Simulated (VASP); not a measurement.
Input of a VASP 6.6.1 run:

INCAR

```
  PREC = Accurate
  ENCUT = 500
  EDIFF = 1E-6
  ISMEAR = -1
  SIGMA = 0.1
  LREAL = F
  LASPH = T
  NELM = 120
  ALGO = Normal
  ISIF = 2
  LWAVE = F
  LCHARG = F
  GGA = RE
  IVDW = 13
  NBANDS = 11
  GGA_COMPAT = F
```

File KPOINTS:

```
Automatic mesh
0
Gamma
  8 8 8
```

File POSCAR:

```
AlAs
1.0
    0.0000000000      2.7921466621      2.7921466621
    2.7921466621      0.0000000000      2.7921466621
    2.7921466621      2.7921466621      0.0000000000
As Al
1 1
Direct
    0.2500000000      0.2500000000      0.2500000000
    0.0000000000      0.0000000000      0.0000000000
```

Potentials or basis: VASP PAW PBE potentials, release 64 (As, Al).

Command:

```console
$ cat potpaw_PBE.64/As/POTCAR potpaw_PBE.64/Al/POTCAR > POTCAR
$ mpirun -np 1 vasp_std > vasp.out
```

Q: What does it give for the dispersion energy per atom?

A: -0.594 eV.

Q: What does it give for the pressure?

A: 2.7 GPa.

Q: What does it give for the band gap on the k mesh?

A: 1.41 eV, indirect (least direct gap 2.49 eV).

Caveat: the PAW data sets were made with another functional, which shifts forces and pressure a little. A k mesh can miss the band edges.

The revPBE+D4 single point behind this (2 atoms in its input) took 27 s on one MPI rank of Intel Xeon 8259CL. The host was shared with other jobs.
